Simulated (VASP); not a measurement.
A run of VASP 6.6.1:

File INCAR:

```
SYSTEM = Cd4Te3O
PREC     = Accurate       ! precision mode
ENCUT    = 600            ! plane-wave cutoff, eV
EDIFF    = 1E-6           ! SCF threshold, eV
ISMEAR   = 0              ! smearing method
SIGMA    = 0.15           ! smearing width, eV
LREAL    = .False.        ! projectors in reciprocal space
LASPH    = .True.         ! aspherical terms in the spheres
NELM     = 120            ! most SCF steps
ALGO     = Normal         ! electronic algorithm
ISIF     = 2              ! what is computed and relaxed
LWAVE    = .False.        ! write WAVECAR
LCHARG   = .False.        ! write CHGCAR
GGA      = PE             ! functional
NBANDS   = 46             ! bands
GGA_COMPAT= .False.
```

The input KPOINTS:

```
Automatic mesh
0
Gamma
  2 2 2
  0 0 0
```

The input POSCAR:

```
Cd4Te3O
1.0
    8.3099615139      0.0000000000      0.0000000000
   -4.1549807569      7.1966377755      0.0000000000
    0.0000000000      0.0000000000      4.9847201372
Cd Te O
4 3 1
Direct
    0.2852914920      0.0000000000      0.5000000000
    0.0000000000      0.2852914920      0.5000000000
    0.7147085080      0.7147085080      0.5000000000
    0.0000000000      0.0000000000      0.0000000000
    0.6223816781      0.0000000000      0.5000000000
    0.0000000000      0.6223816781      0.5000000000
    0.3776183219      0.3776183219      0.5000000000
    0.0000000000      0.0000000000      0.5000000000
```

Potentials or basis: VASP PAW PBE potentials, release 64 (Cd, Te, O).

Command:

```bash
$ cat potpaw_PBE.64/Cd/POTCAR potpaw_PBE.64/Te/POTCAR potpaw_PBE.64/O/POTCAR > POTCAR
$ mpirun -np 1 vasp_std > vasp.out
```

Hardware: 1 thread of Intel Xeon 8481C, with other jobs on the host.

Question: How long does it take, and how much memory?

Answer: Wall time 2.2 min on 1 thread of Intel Xeon 8481C, with other jobs on the host, peak memory 0.48 GiB. Counts: scf iterations 16, k points 4.
